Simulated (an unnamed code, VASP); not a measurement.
Li4SiN: VASP beside the unnamed code

File INCAR:

```
SYSTEM = Li4SiN
  ALGO = Normal
  EDIFF = 1E-6
  EDIFFG = -0.01
  ENCUT = 600
  GGA = PE
  IBRION = 2
  ISIF = 3
  ISMEAR = 0
  LASPH = .True.
  LCHARG = .False.
  LREAL = .False.
  LWAVE = .False.
  NELM = 60
  NSW = 100
  PREC = Accurate
  SIGMA = 0.1
```

The input KPOINTS:

```
k-points
0
Gamma
  8 8 8
  0 0 0
```

The input POSCAR:

```
Li4SiN
1.0
    0.0000000000      3.9349274593      3.9349274593
    3.9349274593      0.0000000000      3.9349274593
    3.9349274593      3.9349274593      0.0000000000
Li Si N
4 1 1
Direct
    0.8718649155      0.3844052534      0.8718649155
    0.8718649155      0.8718649155      0.8718649155
    0.3844052534      0.8718649155      0.8718649155
    0.8718649155      0.8718649155      0.3844052534
    0.2500000000      0.2500000000      0.2500000000
    0.0000000000      0.0000000000      0.0000000000
```

Input for the unnamed code:

```yaml
crystal:
  lattice:
    - [0.0, 3.9349274593, 3.9349274593]
    - [3.9349274593, 0.0, 3.9349274593]
    - [3.9349274593, 3.9349274593, 0.0]
  atoms:
    - { symbol: Li, position: [0.8718649155, 0.3844052534, 0.8718649155] }
    - { symbol: Li, position: [0.8718649155, 0.8718649155, 0.8718649155] }
    - { symbol: Li, position: [0.3844052534, 0.8718649155, 0.8718649155] }
    - { symbol: Li, position: [0.8718649155, 0.8718649155, 0.3844052534] }
    - { symbol: Si, position: [0.25, 0.25, 0.25] }
    - { symbol: "N", position: [0.0, 0.0, 0.0] }
basis:
  ecutwfc: 420
kpoints:
  mp_grid: { grid: [8, 8, 8] }
hamiltonian:
  xc: pbe
scf:
  occupations: { method: gaussian, width: 0.1 }
output:
  forces: true
  stress: true
  eigenvalues: true
  write_density: true
  write_potential: true
  elf: true
  volumetric_format: npy
relax:
  adjacent_minimum: "off"
  f_tol: 0.01
  max_steps: 80
  cell: { stress_tol: 0.05 }
```

Alike in both runs: task relaxation of cell and atoms; functional PBE; k mesh 8 × 8 × 8; occupations gaussian, width 0.1 eV; no spin polarisation.

|  | VASP | unnamed code |
| --- | --- | --- |
| version | VASP 6.6.1 | unnamed code |
| potentials or method | VASP PAW PBE potentials, release 64 (Li_sv, Si, N) | scalar-relativistic, plane waves, PAW |
| plane-wave cutoff (eV) | 600 | 420 |
| valence electrons in the cell | 21 | 21 |

```tsv
	VASP	unnamed code	unnamed code less VASP
gap on the k mesh at the Fermi level, each at its own relaxed structure (eV)	none	none	-
relaxed volume (Å³/atom)	20.79	20.86	+0.072
relaxed length of the cell vector where the two differ most in proportion (Å)	5.608	5.615	+0.0065
```

A gap of «none» marks a metal or a gap that the smearing closes.

Noted on VASP's run: the cutoff is under 1.25 times that of the potentials, so the pressure is a little rough.

Time and hardware:

- unnamed code: 17 s of wall time on 1 thread of an Intel Xeon 6975P-C (Granite Rapids), started by `dft run input.yaml --threads 1 --pin off --max-ram 2560MiB --backend cpu --events-out ev --progress --plain --runs-dir out`.

Each run was timed once on a host shared with other jobs, which can slow it. The unnamed code's time covers its whole relaxation, of 5 steps. The unnamed code was a development build.
